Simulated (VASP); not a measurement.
A run of VASP 6.6.1 is set up as follows.

Contents of INCAR:

```
SYSTEM = CaSiSb
  PREC = Accurate
  ENCUT = 520
  EDIFF = 1E-6
  ISMEAR = 0
  SIGMA = 0.1017
  LREAL = .FALSE.
  LASPH = .TRUE.
  NELM = 100
  ALGO = Normal
  ISIF = 2
  LWAVE = .FALSE.
  LCHARG = .TRUE.
  GGA = PE
  LELF = .TRUE.
  LVHAR = .TRUE.
  NBANDS = 28
```

File KPOINTS:

```
regular mesh
0
G
  9 9 4
  0 0 0
```

POSCAR

```
CaSiSb
1.0
    3.8406810000      0.0000000000      0.0000000000
    0.0000000000      3.8406810000      0.0000000000
    0.0000000000      0.0000000000      8.5209350000
Ca Si Sb
2 2 2
Direct
    0.2500000000      0.2500000000      0.2487500000
    0.7500000000      0.7500000000      0.7512500000
    0.7500000000      0.2500000000      0.0000000000
    0.2500000000      0.7500000000      0.0000000000
    0.2500000000      0.2500000000      0.6155600000
    0.7500000000      0.7500000000      0.3844400000
```

Potentials or basis: VASP PAW PBE potentials, release 64 (Ca_sv, Si, Sb).

Launch:

```console
$ cat potpaw_PBE.64/Ca_sv/POTCAR potpaw_PBE.64/Si/POTCAR potpaw_PBE.64/Sb/POTCAR > POTCAR
$ mpirun -np 1 vasp_std > vasp.out
```

Estimate the pressure.

12.7 GPa.

Predict the largest force.

0.882 eV/Å.

Estimate the band gap on the k mesh.

zero (bands 19 and 20 overlap by 1.44 eV).

Stress tensor (GPa, compression positive):
```
11.42  0.00  0.00
 0.00 11.42  0.00
 0.00  0.00 15.32
```

Caveat: the cell stands under pressure; spin-orbit coupling is left out, which moves the levels of the heavy elements.

Cost: the PBE single point behind this (6 atoms in its input) took 2.2 min on one MPI rank of Intel Xeon 8481C. The host was shared with other jobs, which can slow a run.
